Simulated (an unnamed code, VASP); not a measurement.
# Two plane-wave programs on HgSe2

```
CELL_PARAMETERS angstrom
4.12190 0.00000 0.00000
0.00000 4.12190 0.00000
0.00000 0.00000 8.83751
ATOMIC_POSITIONS crystal
Hg 0.50000 0.50000 0.50000
Hg 0.00000 0.00000 0.50000
Se 0.00000 0.00000 0.00000
Se 0.50000 0.50000 0.00000
Se 0.50000 0.00000 0.71368
Se 0.00000 0.50000 0.28632
```

Alike in both runs: task relaxation of cell and atoms; functional PBE; dispersion D3(BJ); k mesh 10 × 10 × 4; occupations gaussian, width 0.1 eV; no spin polarisation.

|  | VASP | unnamed code |
| --- | --- | --- |
| version | VASP 6.6.1 | unnamed code |
| potentials or method | VASP PAW PBE potentials, release 64 (Hg, Se) | scalar-relativistic, plane waves, PAW |
| plane-wave cutoff (eV) | 500 | 420 |
| valence electrons in the cell | 48 | 104 |

|  | VASP | unnamed code | unnamed code less VASP |
| --- | --- | --- | --- |
| gap on the k mesh at the Fermi level, each at its own relaxed structure (eV) | none | none | - |
| relaxed volume (Å³/atom) | 25.30 | 25.30 | -0.002 |
| relaxed length of the cell vector where the two differ most in proportion (Å) | 8.988 | 9.024 | +0.0353 |

A gap of «none» marks a metal or a gap that the smearing closes. VASP's potentials hold 48 valence electrons a cell and the unnamed code's 104, so a difference there can come from the potentials and not from the codes.

Spin-orbit coupling is off throughout.

How long it took:

|  | VASP | unnamed code |
| --- | --- | --- |
| wall time | not given | 6.0 min |
| run on | 1 core | 1 thread |
| processor | Intel Xeon 6975P-C (Granite Rapids) | Intel Xeon at 2.5 GHz (Skylake/Cascade Lake) |
| launch command | `mpirun -np 1 vasp_std > vasp.out` | `dft run input.yaml --threads 1 --pin off --max-ram 2560MiB --backend cpu --events-out ev --progress --plain --runs-dir out` |

Each time is that of a single run on a host shared with other jobs, which can slow it. The unnamed code's time covers its whole relaxation, of 6 steps. The unnamed code was a development build. These times show the scale of the cost.
